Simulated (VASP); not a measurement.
Input of a VASP 6.6.1 run:

Contents of INCAR:

```
SYSTEM = Tl
PREC = Accurate ; ENCUT = 500
EDIFF = 1E-6 ; ISMEAR = -1
SIGMA = 0.05 ; LREAL = .False.
LASPH = .True. ; NELM = 120
ALGO = Normal ; ISIF = 2
LWAVE = .False. ; LCHARG = .False.
GGA = PS ; NBANDS = 12
GGA_COMPAT = .False.
```

The input KPOINTS:

```
Automatic mesh
0
Gamma
  8 8 8
  0 0 0
```

File POSCAR:

```
Tl
1.0
    3.7526500000      0.0000000000      0.0000000000
    0.0000000000      3.7526500000      0.0000000000
    0.0000000000      0.0000000000      3.7526500000
Tl
1
Direct
    0.5000000000      0.5000000000      0.5000000000
```

Potentials or basis: VASP PAW PBE potentials, release 64 (Tl_d).

Command:

```sh
$ cat potpaw_PBE.64/Tl_d/POTCAR > POTCAR
$ mpirun -np 1 vasp_std > vasp.out
```

**Question.** Estimate the band gap on the k mesh.

**Answer.** Zero (an odd number of electrons rules out a gap without spin polarisation).

**Question.** Predict the pressure.

**Answer.** -4.1 GPa.

Caveat: the cell stands under tension; the PAW data sets were made with another functional, which shifts forces and pressure a little; spin-orbit coupling is left out, which moves the levels of the heavy elements.

Run time: the PBEsol single point behind this took 14 s of wall time on one MPI rank of Intel Xeon 8259CL. The host was shared, so the time is rough.
